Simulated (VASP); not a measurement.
# SrAl2O2 (P4/mmm) in VASP: single point with PBE

Aim: the single point of SrAl2O2 with PBE.

All numbers are computed with VASP 6.6.1; they aren't measurements. Logs are shortened: lines on timing, memory, paths and dates and some standing lists are left out, and cuts for length are marked.

### 1 The cell of the first run

Symmetry: P4/mmm, No. 123, tetragonal system. The conventional cell has a = 4.085 Å, b = 4.085 Å, c = 4.695 Å, α = 90.00°, β = 90.00°, γ = 90.00°. Sr (site symmetry 4/mmm) has 8 O at 3.11 Å and 8 Al at 3.14 Å and 4 Sr at 4.08 Å within 4.1 Å. Al (site symmetry 4mm) has 2 Al at 2.26 to 2.44 Å and 4 O at 2.33 Å within 3.0 Å. O (site symmetry mmm) has 4 Al at 2.33 Å and 4 O at 2.89 Å and 4 Sr at 3.11 Å within 3.2 Å.

### 2 Single point, PBE

POSCAR

```
SrAl2O2
1.0
    4.0848773890      0.0000000000      0.0000000000
    0.0000000000      4.0848773890      0.0000000000
    0.0000000000      0.0000000000      4.6953859938
Sr Al O
1 2 2
Direct
    0.0000000000      0.0000000000      0.0000000000
    0.5000000000      0.5000000000      0.2598355047
    0.5000000000      0.5000000000      0.7401644953
    0.0000000000      0.5000000000      0.5000000000
    0.5000000000      0.0000000000      0.5000000000
```

INCAR.step1

```
PREC     = Accurate       # precision mode
ENCUT    = 520            # plane-wave cutoff, eV
EDIFF    = 1E-6           # SCF threshold, eV
ISMEAR   = 0              # smearing method
SIGMA    = 0.1            # smearing width, eV
LREAL    = False          # projectors in reciprocal space
LASPH    = True           # aspherical terms in the spheres
NELM     = 120            # most SCF steps
ALGO     = Normal         # electronic algorithm
ISIF     = 2              # what is computed and relaxed
LWAVE    = False          # write WAVECAR
LCHARG   = True           # write CHGCAR
GGA      = PE             # functional
NBANDS   = 22             # bands
GGA_COMPAT= False        
NEDOS    = 2001           # points of the DOS
LORBIT   = 11             # projections on sites
```

KPOINTS.step1

```
regular mesh
0
Gamma
  10 10 8
```

INCAR.step2

```
PREC     = Accurate       # precision mode
ENCUT    = 520            # plane-wave cutoff, eV
EDIFF    = 1E-6           # SCF threshold, eV
ISMEAR   = -5             # smearing method
SIGMA    = 0.1            # smearing width, eV
LREAL    = False          # projectors in reciprocal space
LASPH    = True           # aspherical terms in the spheres
NELM     = 120            # most SCF steps
ALGO     = Normal         # electronic algorithm
ISIF     = 2              # what is computed and relaxed
LWAVE    = False          # write WAVECAR
LCHARG   = False          # write CHGCAR
GGA      = PE             # functional
LORBIT   = 11             # projections on sites
NEDOS    = 1001           # points of the DOS
ICHARG   = 11             # starting density
GGA_COMPAT= False
```

KPOINTS.step2

```
regular mesh
0
Gamma
  15 15 12
```

Potentials or basis: VASP PAW PBE potentials, release 64 (Sr_sv, Al, O).

The run is started by

```console
$ cat potpaw_PBE.64/Sr_sv/POTCAR potpaw_PBE.64/Al/POTCAR potpaw_PBE.64/O/POTCAR > POTCAR
$ cp INCAR.step1 INCAR
$ cp KPOINTS.step1 KPOINTS
$ mpirun -np 1 vasp_std > vasp.out
$ cp INCAR.step2 INCAR
$ cp KPOINTS.step2 KPOINTS
$ mpirun -np 1 vasp_std > vasp.out
```

OUTCAR:

```text
PREC = Accurate
   ENCUT = 520
   EDIFF = 1E-6
   ISMEAR = -5
   LREAL = False
   LASPH = True
   NELM = 120
   ISIF = 2
   GGA = PE
   LORBIT = 11
   ICHARG = 11

 ion  position               nearest neighbor table
   1  0.000  0.000  0.000-   4 3.11   5 3.11   4 3.11   5 3.11   4 3.11   4 3.11   5 3.11   5 3.11
                             2 3.14   3 3.14   2 3.14   3 3.14   2 3.14   3 3.14   2 3.14   3 3.14
   2  0.500  0.500  0.260-   3 2.26   4 2.33   5 2.33   5 2.33   4 2.33   3 2.44   1 3.14   1 3.14
                             1 3.14   1 3.14
   3  0.500  0.500  0.740-   2 2.26   4 2.33   5 2.33   5 2.33   4 2.33   2 2.44   1 3.14   1 3.14
                             1 3.14   1 3.14
   4  0.000  0.500  0.500-   2 2.33   3 2.33   2 2.33   3 2.33   1 3.11   1 3.11   1 3.11   1 3.11

   5  0.500  0.000  0.500-   2 2.33   3 2.33   2 2.33   3 2.33   1 3.11   1 3.11   1 3.11   1 3.11

  LATTYP: Found a simple tetragonal cell.
 ALAT       =     4.0848773890
 C/A-ratio  =     1.1494557968

  Lattice vectors:

 A1 = (   4.0848773890,   0.0000000000,   0.0000000000)
 A2 = (   0.0000000000,   4.0848773890,   0.0000000000)
 A3 = (   0.0000000000,   0.0000000000,   4.6953859938)

Analysis of symmetry for initial positions (statically):
=====================================================================
 Subroutine PRICEL returns:
 Original cell was already a primitive cell.

 Routine SETGRP: Setting up the symmetry group for a
 simple tetragonal supercell.

 Subroutine GETGRP returns: Found 16 space group operations
 (whereof 16 operations were pure point group operations)
 out of a pool of 16 trial point group operations.

The static configuration has the point symmetry D_4h.

Analysis of symmetry for dynamics (positions and initial velocities):
=====================================================================
 Subroutine PRICEL returns:
 Original cell was already a primitive cell.

 Routine SETGRP: Setting up the symmetry group for a
 simple tetragonal supercell.

 Subroutine GETGRP returns: Found 16 space group operations
 (whereof 16 operations were pure point group operations)
 out of a pool of 16 trial point group operations.

The dynamic configuration has the point symmetry D_4h.

 Subroutine INISYM returns: Found 16 space group operations
 (whereof 16 operations are pure point group operations),
 and found     1 'primitive' translations

----------------------------------------------------------------------------------------

                                     Primitive cell

  volume of cell :      78.3483

  direct lattice vectors                    reciprocal lattice vectors
     4.084877389  0.000000000  0.000000000     0.244805389  0.000000000  0.000000000
     0.000000000  4.084877389  0.000000000     0.000000000  0.244805389  0.000000000
     0.000000000  0.000000000  4.695385994     0.000000000  0.000000000  0.212975036

  length of vectors
     4.084877389  4.084877389  4.695385994     0.244805389  0.244805389  0.212975036

  position of ions in fractional coordinates (direct lattice)
     0.000000000  0.000000000  0.000000000
     0.500000000  0.500000000  0.259835505
     0.500000000  0.500000000  0.740164495
     0.000000000  0.500000000  0.500000000
     0.500000000  0.000000000  0.500000000

  ion indices of the primitive-cell ions
   primitive index   ion index
                 1           1
                 2           2
                 3           3
                 4           4
                 5           5

----------------------------------------------------------------------------------------

 KPOINTS: regular mesh

Automatic generation of k-mesh.
 Grid dimensions read from file:
 generate k-points for:   15   15   12

 Generating k-lattice:

  Cartesian coordinates                     Fractional coordinates (reciprocal lattice)
     0.016320359  0.000000000  0.000000000     0.066666667  0.000000000  0.000000000
     0.000000000  0.016320359  0.000000000     0.000000000  0.066666667  0.000000000
     0.000000000  0.000000000  0.017747920     0.000000000  0.000000000  0.083333333

  Length of vectors
     0.016320359  0.016320359  0.017747920

  Shift w.r.t. Gamma in fractional coordinates (k-lattice)
     0.000000000  0.000000000  0.000000000

 TETIRR: Found   4038 inequivalent tetrahedra from    16200

 Subroutine IBZKPT returns following result:
 ===========================================

 Found    252 irreducible k-points:

 Following reciprocal coordinates:
            Coordinates               Weight
  0.000000  0.000000  0.000000      1.000000
  0.066667  0.000000  0.000000      4.000000
  0.133333  0.000000  0.000000      4.000000
  0.200000  0.000000  0.000000      4.000000
  0.266667  0.000000  0.000000      4.000000
  0.333333  0.000000  0.000000      4.000000
[... 16 lines left out ...]
  0.266667  0.200000  0.000000      8.000000
  0.333333  0.200000  0.000000      8.000000
 [... further k-points ...]
   k-points           NKPTS =    252   k-points in BZ     NKDIM =    252   number of bands    NBANDS=     18
   number of dos      NEDOS =   1001   number of ions     NIONS =      5
   total plane-waves  NPLWV =  32400
   dimension x,y,z NGX =    30 NGY =   30 NGZ =   36
   dimension x,y,z NGXF=    60 NGYF=   60 NGZF=   72
   ions per type =               1   2   2
   NGX,Y,Z   is equivalent  to a cutoff of  12.21, 12.21, 12.75 a.u.
   NGXF,Y,Z  is equivalent  to a cutoff of  24.42, 24.42, 25.49 a.u.
 SYSTEM =  unknown system
   PREC   = accura    normal or accurate (medium, high low for compatibility)
   ISTART =      0    job   : 0-new  1-cont  2-samecut
   ICHARG =     11    charge: 1-file 2-atom 10-const
   ISPIN  =      1    spin polarized calculation?
   LNONCOLLINEAR =      F non collinear calculations
   LSORBIT =      F    spin-orbit coupling
   LASPH  =      T    aspherical Exc in radial PAW
   ENCUT  =  520.0 eV  38.22 Ry    6.18 a.u.   7.60  7.60  8.73*2*pi/ulx,y,z
   NELM   =    120;   NELMIN=  2; NELMDL=  0     # of ELM steps
   EDIFF  = 0.1E-05   stopping-criterion for ELM
   LREAL  =      F    real-space projection
   EDIFFG = 0.1E-04   stopping-criterion for IOM
   NSW    =      0    number of steps for IOM
   IBRION =     -1    ionic relax: 0-MD 1-quasi-New 2-CG
   NFREE  =      0    steps in history (QN), initial steepest desc. (CG)
   ISIF   =      2    stress and relaxation
   ISYM   =      2    0-nonsym 1-usesym 2-fastsym
   POTIM  = 0.5000    time-step for ionic-motion
   TEBEG  =    0.0;   TEEND  =   0.0 temperature during run
   PSTRESS=    0.0 pullay stress
   NELECT =      28.0000    total number of electrons
   NUPDOWN=      -1.0000    fix difference up-down
   EMIN   =  10.00;   EMAX   =-10.00  energy-range for DOS
   EFERMI =   0.00;   METHOD = LEGACY
   ISMEAR =    -5;   SIGMA  =   0.10  broadening in eV -4-tet -1-fermi 0-gaus
   EFERMI_NEDOS =   21; number of points for ismear=-14 and -15
   IALGO  =     38    algorithm
   IMIX   =      4    mixing-type and parameters
     AMIX     =   0.40;   BMIX     =  1.00
     AMIX_MAG =   1.60;   BMIX_MAG =  1.00
  volume/ion in A,a.u.               =      15.67       105.74
  Fermi-wavevector in a.u.,A,eV,Ry     =   1.161763  2.195415 18.363707  1.349694
  Thomas-Fermi vector in A             =   2.298332
   LORBIT       =     11    0 simple, 1 ext, 2 COOP (PROOUT), +10 PAW based schemes
   GGA     = PE    functional components
   LHFCALC =     F    Hartree Fock is set to
   AEXX    =    0.0000 exact exchange contribution
   IVDW    =     0    specifies the selected vdW correction
   LEPSILON=     F    determine dielectric tensor
   LRPA    =     F    only Hartree local field effects (RPA)
 non-spin polarized calculation
 Fermi weights with tetrahedron method with Bloechl corrections
  energy-cutoff  :      520.00
  volume of cell :       78.35
 maximum number of plane-waves:      2129

 number of electron      27.9999996 magnetization

 Free energy of the ion-electron system (eV)
  ---------------------------------------------------
  ext. energy  EPLUGINS =         0.00000000
  ---------------------------------------------------
  free energy    TOTEN  =       -22.98364562 eV

  energy without entropy =      -22.98364562  energy(sigma->0) =      -22.98364562

 E-fermi :   5.8348     XC(G=0): -10.0545

 val. band max:        5.9294633555   @ k =   0.3333   0.2667   0.5000
 cond. band min:       5.7657297832   @ k =   0.3333   0.2000   0.5000
 fundamental gap:     -0.1637335722
 Fermi energy:         5.8347629122

 k-point     1 :       0.0000    0.0000    0.0000
  band No.  band energies     occupation
      1     -29.9582      2.00000
      2     -13.1435      2.00000
      3     -12.0346      2.00000
      4     -12.0346      2.00000
      5     -12.0009      2.00000
      6     -11.9621      2.00000
[... 10 lines left out ...]
     17       8.6021      0.00000
     18       8.6226      0.00000

 k-point     2 :       0.0667    0.0000    0.0000
  band No.  band energies     occupation
      1     -29.9577      2.00000
      2     -13.1356      2.00000
      3     -12.0975      2.00000
      4     -12.0333      2.00000
      5     -11.9606      2.00000
      6     -11.9535      2.00000
[... 10 lines left out ...]
     17       8.4244      0.00000
     18       8.4939      0.00000

 k-point     3 :       0.1333    0.0000    0.0000
  band No.  band energies     occupation
      1     -29.9563      2.00000
      2     -13.1130      2.00000
      3     -12.1843      2.00000
      4     -12.0298      2.00000
      5     -11.9564      2.00000
      6     -11.9108      2.00000
[... 10 lines left out ...]
     17       8.1469      0.00000
     18       8.3668      0.00000

 k-point     4 :       0.2000    0.0000    0.0000
  band No.  band energies     occupation
      1     -29.9542      2.00000
      2     -13.0783      2.00000
      3     -12.2748      2.00000
      4     -12.0246      2.00000
      5     -11.9501      2.00000
      6     -11.8865      2.00000
[... 375 lines left out ...]
      4     -12.0124      2.00000
      5     -11.9386      2.00000
      6     -11.8513      2.00000
[... 10 lines left out ...]
     17       7.5547      0.00000
     18       9.0859      0.00000

 k-point    23 :       0.2667    0.2000    0.0000
  band No.  band energies     occupation
      1     -29.9480      2.00000
      2     -12.9833      2.00000
      3     -12.4838      2.00000
      4     -11.9984      2.00000
      5     -11.9317      2.00000
      6     -11.8483      2.00000
[... 10 lines left out ...]
     17       7.3971      0.00000
     18       9.2249      0.00000

 k-point    24 :       0.3333    0.2000    0.0000
  band No.  band energies     occupation
      1     -29.9458      2.00000
      2     -12.9454      2.00000
      3     -12.5492      2.00000
      4     -11.9807      2.00000
      5     -11.9251      2.00000
      6     -11.8552      2.00000
[... 10 lines left out ...]
     17       7.2651      0.00000
     18       9.3887      0.00000

 [... further k-points ...]

------------------------ aborting loop because EDIFF is reached ----------------------------------------

  FORCE on cell =-STRESS in cart. coord.  units (eV):
  Direction    XX          YY          ZZ          XY          YZ          ZX
  --------------------------------------------------------------------------------------
  -------------------------------------------------------------------------------------
  Total        0.0621756      0.0621756      0.0574040      0.0000000     -0.0000000     -0.0000000
  in kB        1.2714563      1.2714563      1.1738798      0.0000000     -0.0000000     -0.0000000
  external PRESSURE =       1.2389308 kB  Pullay stress =       0.0000000 kB

 VOLUME and BASIS-vectors are now :
 -----------------------------------------------------------------------------
  energy-cutoff  :      520.00
  volume of cell :       78.35
      direct lattice vectors                 reciprocal lattice vectors
     4.084877389  0.000000000  0.000000000     0.244805389  0.000000000  0.000000000
     0.000000000  4.084877389  0.000000000     0.000000000  0.244805389  0.000000000
     0.000000000  0.000000000  4.695385994     0.000000000  0.000000000  0.212975036

 POSITION                                       TOTAL-FORCE (eV/Angst)
 -----------------------------------------------------------------------------------
      0.00000      0.00000      0.00000         0.000000     -0.000000      0.000000
      2.04244      2.04244      1.22003        -0.000000      0.000000     -0.000033
      2.04244      2.04244      3.47536         0.000000      0.000000      0.000033
      0.00000      2.04244      2.34769         0.000000     -0.000000      0.000000
      2.04244      0.00000      2.34769         0.000000     -0.000000      0.000000
 -----------------------------------------------------------------------------------
    total drift:                                0.000000     -0.000000      0.000000

  FREE ENERGIE OF THE ION-ELECTRON SYSTEM (eV)
  ---------------------------------------------------
  free  energy   TOTEN  =       -22.9836456216 eV

  energy  without entropy=      -22.9836456216  energy(sigma->0) =      -22.98364562

 total charge

# of ion       s       p       d       tot
------------------------------------------
    1        2.030   5.754   0.278   8.062
    2        0.440   0.345   0.000   0.785
    3        0.440   0.345   0.000   0.785
    4        1.593   3.271   0.000   4.864
    5        1.593   3.271   0.000   4.864
--------------------------------------------------
tot          6.095  12.987   0.278  19.360
```

Wall time 8.5 min (1 thread of Intel Xeon 8259CL, shared host); peak memory 0.46 GiB.

What came out:

```
Valence electrons inside the program's atomic spheres : Sr 8.06; Al 0.79; O 4.86
```
